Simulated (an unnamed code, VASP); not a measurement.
# WSe2: VASP beside the unnamed code

File INCAR:

```
PREC     = Accurate       # precision mode
ENCUT    = 520            # plane-wave cutoff, eV
EDIFF    = 1E-6           # SCF threshold, eV
ISMEAR   = 0              # smearing method
SIGMA    = 0.05           # smearing width, eV
LREAL    = False          # projectors in reciprocal space
LASPH    = True           # aspherical terms in the spheres
NELM     = 60             # most SCF steps
ALGO     = Normal         # electronic algorithm
ISIF     = 2              # what is computed and relaxed
LWAVE    = False          # write WAVECAR
LCHARG   = True           # write CHGCAR
LDIPOL   = True         
IDIPOL   = 3            
DIPOL    = 0.5 0.5 0.383
GGA      = PE             # functional
IVDW     = 12             # dispersion correction
LELF     = True           # ELF
LVHAR    = True         
LVACPOTAV= True         
NBANDS   = 35             # bands
```

KPOINTS

```
regular mesh
0
Gamma
  9 9 1
```

Contents of POSCAR:

```
WSe2
1.0
    3.2854929709      0.0000000000      0.0000000000
   -1.6427464855      2.8453203767      0.0000000000
    0.0000000000      0.0000000000     24.2386466774
Se W
4 2
Direct
    0.3333333333      0.6666666667      0.1856539294
    0.3333333333      0.6666666667      0.3246601777
    0.7777777778      0.2222222222      0.4405907426
    0.7777777778      0.2222222222      0.5795969909
    0.6666666667      0.3333333333      0.2551570536
    0.4444444444      0.5555555556      0.5100938667
```

Input for the unnamed code:

```yaml
crystal:
  lattice:
    - [3.2854929709, 0.0, 0.0]
    - [-1.6427464855, 2.8453203767, 0.0]
    - [0.0, 0.0, 24.2386466774]
  atoms:
    - { symbol: Se, position: [0.3333333333, 0.6666666667, 0.1856539294] }
    - { symbol: W, position: [0.6666666667, 0.3333333333, 0.2551570536] }
    - { symbol: Se, position: [0.3333333333, 0.6666666667, 0.3246601777] }
    - { symbol: Se, position: [0.7777777778, 0.2222222222, 0.4405907426] }
    - { symbol: W, position: [0.4444444444, 0.5555555556, 0.5100938667] }
    - { symbol: Se, position: [0.7777777778, 0.2222222222, 0.5795969909] }
basis:
  ecutwfc: 420
kpoints:
  mp_grid: { grid: [9, 9, 1] }
hamiltonian:
  xc: pbe
  pseudopotentials: { kind: paw, paw: { folder: soft_1 } }
  dispersion: d3bj
scf:
  occupations: { method: gaussian, width: 0.05 }
output:
  forces: true
  eigenvalues: true
  write_density: true
  write_potential: true
  elf: true
  volumetric_format: npy
efield:
  axis: 3
  dipole_correction: true
  ramp_width: 0.04
```

Alike in both runs: task single point; functional PBE; dispersion D3(BJ); k mesh 9 × 9 × 1; occupations gaussian, width 0.05 eV; no spin polarisation.

|  | VASP | unnamed code |
| --- | --- | --- |
| version | VASP 6.6.1 | unnamed code |
| potentials or method | VASP PAW PBE potentials, release 64 (Se, W_sv) | scalar-relativistic, plane waves, PAW |
| plane-wave cutoff (eV) | 520 | 420 |
| valence electrons in the cell | 52 | 92 |

```csv
,VASP,unnamed code,unnamed code less VASP
gap on the k mesh at the Fermi level (eV),1.10,1.11,+0.006
least direct gap on the mesh (eV),1.60,1.60,+0.004
rms of the force components (eV/Å),0.084,0.098,+0.0143
```

VASP's potentials hold 52 valence electrons a cell and the unnamed code's 92, so a difference there can come from the potentials and not from the codes.

Neither program's run includes spin-orbit coupling.

Time and hardware:

- unnamed code: 41 s of wall time on 2 threads of an Arm Neoverse N1, started by `dft run input.yaml --threads 2 --pin off --max-ram 6144MiB --backend cpu --events-out ev --progress --plain --runs-dir out`.

Each run was timed once on a host shared with other jobs, which can slow it. A time includes anything else that the run computed. The unnamed code was a development build.
